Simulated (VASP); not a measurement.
Here is a VASP 6.6.1 calculation.

POSCAR

```
TiO2
1.0
    4.6001622756      0.0000000000      0.0000000000
    0.0000000000      4.6001622756      0.0000000000
    0.0000000000      0.0000000000      2.9510772284
Ti O
2 4
Direct
    0.0000000000      0.0000000000      0.0000000000
    0.5000000000      0.5000000000      0.5000000000
    0.3043388831      0.3043388831      0.0000000000
    0.8043388831      0.1956611169      0.5000000000
    0.1956611169      0.8043388831      0.5000000000
    0.6956611169      0.6956611169      0.0000000000
```

File INCAR.step1:

```
SYSTEM = TiO2
ALGO = Normal
EDIFF = 1E-5
ENCUT = 520
GGA = PE
ISIF = 2
ISMEAR = 0
KPAR = 2
LASPH = .True.
LCHARG = .False.
LREAL = .False.
LWAVE = .True.
NBANDS = 33
NELM = 80
PREC = Accurate
SIGMA = 0.05
```

File INCAR.step2:

```
SYSTEM = TiO2
AEXX = 0.25
ALGO = Normal
EDIFF = 1E-6
ENCUT = 520
ISIF = 2
ISMEAR = 0
ISTART = 1
KPAR = 2
LASPH = .True.
LCHARG = .False.
LHFCALC = .True.
LMIXTAU = .True.
LREAL = .False.
LWAVE = .False.
METAGGA = R2SCAN
NBANDS = 33
NELM = 80
PREC = Accurate
PRECFOCK = Fast
SIGMA = 0.05
```

Contents of KPOINTS:

```
k-points
0
Gamma
  4 4 4
  0 0 0
```

Potentials or basis: VASP PAW PBE potentials, release 64 (Ti_sv, O).

Command:

```console
$ cat potpaw_PBE.64/Ti_sv/POTCAR potpaw_PBE.64/O/POTCAR > POTCAR
$ cp INCAR.step1 INCAR
$ mpirun -np 2 vasp_std > vasp.out
$ cp INCAR.step2 INCAR
$ mpirun -np 2 vasp_std > vasp.out
```

(1) Estimate the largest force.

(2) What does it give for the band gap on the k mesh?

(3) Estimate the pressure.

## Answers

(1) 0.165 eV/Å.

(2) 4.43 eV.

(3) -4.7 GPa.

Caveat: the k points lie up to 0.53 Å⁻¹ apart; the PAW data sets were made with another functional, which shifts forces and pressure a little.

The r2SCAN0 single point behind this (6 atoms in its input) took 42 min on 2 MPI ranks of Intel Xeon Platinum 8259CL (Skylake/Cascade Lake). The host was shared with other jobs, which can slow a run.
